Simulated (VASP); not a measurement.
# In3GaAs4 (I-42m) in VASP: further runs, part 2 of 2

VASP 6.6.1.

## Step 3: Single point, PBE

This run uses another cell than the first one, of 28.02 Å³/atom, 1.040 times its volume.

Input file INCAR:

```
  PREC = Accurate
  ENCUT = 520
  EDIFF = 1E-7
  ISMEAR = -1
  SIGMA = 0.02
  LREAL = F
  LASPH = T
  NELM = 80
  ALGO = Normal
  ISIF = 2
  LWAVE = F
  LCHARG = T
  GGA = PE
  LELF = T
  LVHAR = T
  NBANDS = 46
```

Input file KPOINTS:

```
regular mesh
0
Gamma
  6 6 6
```

Input file POSCAR:

```
In3GaAs4
1.0
   -3.0384305573      3.0384305573      6.0699018490
    3.0384305573     -3.0384305573      6.0699018490
    3.0384305573      3.0384305573     -6.0699018490
Ga As In
1 4 3
Direct
    0.0000000000      0.0000000000      0.0000000000
    0.3575206477      0.3575206477      0.4749474143
    0.1174267666      0.6424793523      0.0000000000
    0.8825732334      0.8825732334      0.5250525857
    0.6424793523      0.1174267666      0.0000000000
    0.7500000000      0.2500000000      0.5000000000
    0.5000000000      0.5000000000      0.0000000000
    0.2500000000      0.7500000000      0.5000000000
```

Potentials or basis: VASP PAW PBE potentials, release 64 (Ga_d, As, In_d).

Run with:

```bash
$ cat potpaw_PBE.64/Ga_d/POTCAR potpaw_PBE.64/As/POTCAR potpaw_PBE.64/In_d/POTCAR > POTCAR
$ mpirun -np 1 vasp_std > vasp.out
```

OUTCAR:

```text
PREC = Accurate
   ENCUT = 520
   EDIFF = 1E-7
   ISMEAR = -1
   LREAL = F
   LASPH = T
   NELM = 80
   ISIF = 2
   GGA = PE

 ion  position               nearest neighbor table
   1  0.000  0.000  0.000-   2 2.51   3 2.51   4 2.51   5 2.51
   2  0.358  0.358  0.475-   1 2.51   6 2.67   8 2.67   7 2.69
   3  0.117  0.642  0.000-   1 2.51   8 2.67   6 2.67   7 2.69
   4  0.883  0.883  0.525-   1 2.51   6 2.67   8 2.67   7 2.69
   5  0.642  0.117  0.000-   1 2.51   6 2.67   8 2.67   7 2.69
   6  0.750  0.250  0.500-   2 2.67   3 2.67   4 2.67   5 2.67
   7  0.500  0.500  0.000-   2 2.69   3 2.69   5 2.69   4 2.69
   8  0.250  0.750  0.500-   2 2.67   4 2.67   5 2.67   3 2.67

  LATTYP: Found a body centered tetragonal cell.
 ALAT       =     6.0768611146
 C/A-ratio  =     1.9977095854

  Lattice vectors:

 A1 = (  -3.0384305573,   3.0384305573,   6.0699018490)
 A2 = (   3.0384305573,  -3.0384305573,   6.0699018490)
 A3 = (   3.0384305573,   3.0384305573,  -6.0699018490)

Analysis of symmetry for initial positions (statically):
=====================================================================
 Subroutine PRICEL returns:
 Original cell was already a primitive cell.

 Routine SETGRP: Setting up the symmetry group for a
 body centered tetragonal supercell.

 Subroutine GETGRP returns: Found  8 space group operations
 (whereof  8 operations were pure point group operations)
 out of a pool of 16 trial point group operations.

The static configuration has the point symmetry D_2d.

Analysis of symmetry for dynamics (positions and initial velocities):
=====================================================================
 Subroutine PRICEL returns:
 Original cell was already a primitive cell.

 Routine SETGRP: Setting up the symmetry group for a
 body centered tetragonal supercell.

[... 138 lines left out ...]
  Fermi-wavevector in a.u.,A,eV,Ry     =   1.121172  2.118708 17.102885  1.257027
  Thomas-Fermi vector in A             =   2.257824
   LORBIT       =      0    0 simple, 1 ext, 2 COOP (PROOUT), +10 PAW based schemes
   GGA     = PE    functional components
   LHFCALC =     F    Hartree Fock is set to
   AEXX    =    0.0000 exact exchange contribution
   IVDW    =     0    specifies the selected vdW correction
   LEPSILON=     F    determine dielectric tensor
   LRPA    =     F    only Hartree local field effects (RPA)
 non-spin polarized calculation
  energy-cutoff  :      520.00
  volume of cell :      224.15
 maximum number of plane-waves:      6063
   NGX = 27   NGY = 27   NGZ = 27

 number of electron      72.0000018 magnetization

 Free energy of the ion-electron system (eV)
  ---------------------------------------------------
  ext. energy  EPLUGINS =         0.00000000
  ---------------------------------------------------
  free energy    TOTEN  =       -31.37167716 eV

  energy without entropy =      -31.37132019  energy(sigma->0) =      -31.37149868

 E-fermi :   3.8107     XC(G=0):  -8.9437

 val. band max:        3.8039528057   @ k =   0.0000   0.0000   0.0000
 cond. band min:       4.5051252038   @ k =   0.5000   0.5000   0.0000
 fundamental gap:      0.7011723980
 Fermi energy:         3.8107024173

 k-point     1 :       0.0000    0.0000    0.0000
  band No.  band energies     occupation
      1     -10.8970      2.00000
      2     -10.8962      2.00000
      3     -10.8962      2.00000
      4     -10.8253      2.00000
      5     -10.8240      2.00000
      6     -10.5795      2.00000
[... 1165 lines left out ...]
     45       8.1485      0.00000
     46       8.6028      0.00000

 [... further k-points ...]

------------------------ aborting loop because EDIFF is reached ----------------------------------------

  FORCE on cell =-STRESS in cart. coord.  units (eV):
  Direction    XX          YY          ZZ          XY          YZ          ZX
  --------------------------------------------------------------------------------------
  -------------------------------------------------------------------------------------
  Total        0.1004870      0.1004870      0.1002221      0.0000000     -0.0000000      0.0000000
  in kB        0.7182575      0.7182575      0.7163639      0.0000000     -0.0000000      0.0000000
  external PRESSURE =       0.7176263 kB  Pullay stress =       0.0000000 kB

 VOLUME and BASIS-vectors are now :
 -----------------------------------------------------------------------------
  energy-cutoff  :      520.00
  volume of cell :      224.15
      direct lattice vectors                 reciprocal lattice vectors
    -3.038430557  3.038430557  6.069901849     0.000000000  0.164558640  0.082373655
     3.038430557 -3.038430557  6.069901849     0.164558640  0.000000000  0.082373655
     3.038430557  3.038430557 -6.069901849     0.164558640  0.164558640  0.000000000

 POSITION                                       TOTAL-FORCE (eV/Angst)
 -----------------------------------------------------------------------------------
      0.00000      0.00000      0.00000         0.000000     -0.000000      0.000000
      1.44309      1.44309      1.45735         0.003780      0.003780      0.004165
      1.59534     -1.59534      4.61256        -0.003780      0.003780     -0.004165
      1.59534      1.59534      7.52725        -0.003780     -0.003780      0.004165
     -1.59534      1.59534      4.61256         0.003780     -0.003780     -0.004165
      0.00000      3.03843      3.03495        -0.000000     -0.000000      0.000000
      0.00000      0.00000      6.06990         0.000000     -0.000000     -0.000000
      3.03843      0.00000      3.03495         0.000000     -0.000000     -0.000000
 -----------------------------------------------------------------------------------
    total drift:                                0.000001      0.000001     -0.000001

  FREE ENERGIE OF THE ION-ELECTRON SYSTEM (eV)
  ---------------------------------------------------
  free  energy   TOTEN  =       -31.3716771596 eV

  energy  without entropy=      -31.3713201939  energy(sigma->0) =      -31.37149868
```

OSZICAR:

```text
N       E                     dE             d eps       ncg     rms          rms(c)
DAV:   1     0.676010810818E+03    0.67601E+03   -0.32203E+04  2848   0.182E+03
DAV:   2     0.691718568559E+02   -0.60684E+03   -0.58951E+03  2842   0.484E+02
DAV:   3    -0.263707410687E+02   -0.95543E+02   -0.93099E+02  3222   0.191E+02
DAV:   4    -0.320918975033E+02   -0.57212E+01   -0.56907E+01  3442   0.458E+01
DAV:   5    -0.322918314860E+02   -0.19993E+00   -0.19983E+00  3686   0.907E+00    0.841E+00
DAV:   6    -0.314273828301E+02    0.86445E+00   -0.16234E+00  3806   0.126E+01    0.439E+00
DAV:   7    -0.313684559129E+02    0.58927E-01   -0.80991E-01  4054   0.413E+00    0.126E+00
DAV:   8    -0.313695133911E+02   -0.10575E-02   -0.10142E-01  3668   0.289E+00    0.629E-01
DAV:   9    -0.313709446885E+02   -0.14313E-02   -0.15539E-02  3604   0.150E+00    0.278E-01
DAV:  10    -0.313714763236E+02   -0.53164E-03   -0.36036E-03  3786   0.534E-01    0.132E-01
DAV:  11    -0.313716765820E+02   -0.20026E-03   -0.69971E-04  3690   0.143E-01    0.796E-02
DAV:  12    -0.313716711781E+02    0.54039E-05   -0.72198E-05  3514   0.619E-02    0.326E-02
DAV:  13    -0.313716803785E+02   -0.92005E-05   -0.32375E-05  3356   0.202E-02    0.197E-02
DAV:  14    -0.313716773507E+02    0.30278E-05   -0.90323E-06  3930   0.167E-02    0.115E-02
DAV:  15    -0.313716774060E+02   -0.55306E-07   -0.19348E-06  2988   0.477E-03    0.435E-03
DAV:  16    -0.313716772302E+02    0.17589E-06   -0.31053E-07  2578   0.273E-03    0.116E-03
DAV:  17    -0.313716771596E+02    0.70581E-07   -0.27480E-08  1836   0.113E-03
   1 F= -.31371677E+02 E0= -.31371499E+02  d E =-.356966E-03
```

It took 8.5 min on 1 thread of Intel Xeon Platinum 8488C (Sapphire Rapids), shared host; peak memory 0.6 GiB.

Results:

| Item | Value |
| --- | --- |
| Free energy | -31.3717 eV |
| Pressure | 0.1 GPa |
| Largest force | 0.007 eV/Å |
| Band gap on the k mesh | zero (filled and empty bands touch) |

Forces in eV/Å, atoms in the order of the input:
```
Ga   0.000  0.000  0.000
As   0.004  0.004  0.004
As  -0.004  0.004 -0.004
As  -0.004 -0.004  0.004
As   0.004 -0.004 -0.004
In   0.000  0.000  0.000
In   0.000  0.000  0.000
In   0.000  0.000  0.000
```

Caveat: spin-orbit coupling is left out, which moves the levels of the heavy elements.
